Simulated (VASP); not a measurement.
Runs of VASP 6.6.1 on TePb. The structure is that of space group Fm-3m (No. 225), or close to it. The cells are those of the table. 

| cell | gap on the mesh (eV) | pressure (GPa) |
| --- | --- | --- |
| a = 4.335 Å, angles 60.0°, 2 atoms | 0.31 | (a) |
| a = 4.507, b = 4.507, c = 4.564 Å, angles 59.6, 59.6, 60.8°, 2 atoms | 0.63 | 3.7 |
| a = 4.792 Å, angles 60.0°, 2 atoms | 0.97 | -3.0 |
| a = 4.393, b = 4.393, c = 4.450 Å, angles 59.6, 59.6, 60.9°, 2 atoms | 0.42 | (c) |
| a = 4.621, b = 4.621, c = 4.564 Å, angles 60.4, 60.4, 59.2°, 2 atoms | 0.75 | 1.2 |
| a = 4.393, b = 4.393, c = 4.335 Å, angles 60.4, 60.4, 59.1°, 2 atoms | 0.34 | (d) |
| a = 4.507, b = 4.507, c = 4.450 Å, angles 60.4, 60.4, 59.2°, 2 atoms | 0.57 | 5.1 |
| a = 4.451, b = 4.451, c = 4.335 Å, angles 60.9, 60.9, 58.3°, 2 atoms | (b) | 9.0 |

Alike in all rows: task single point; level PBE; potentials or basis VASP PAW PBE potentials, release 64 (Te, Pb_d); no spin polarisation; k mesh 8 × 8 × 8; cutoff (eV) 500; smearing gaussian 0.05 eV.

Task: Estimate the missing entries.

Result: (a) 12.7; (b) 0.29; (c) 8.6; (d) 10.6.

Caveats: spin-orbit coupling is left out, which moves the levels of the heavy elements; the cell stands under pressure (at least some runs); the stress differs along the axes, from 7 to 12 GPa (at least some runs); the stress differs along the axes, from 3 to 12 GPa (at least some runs).

A k mesh can miss the band edges, and the runs leave out spin-orbit coupling on Pb, Te.

Run times: 8 timed runs behind this (PBE single point; inputs of 2 atoms) took 16 to 50 s of wall time each (median 37 s), on one MPI rank of Intel Xeon Platinum 8488C (Sapphire Rapids). Launch command: `mpirun -np 1 vasp_std > vasp.out`. The hosts were shared with other jobs, which can slow a run.
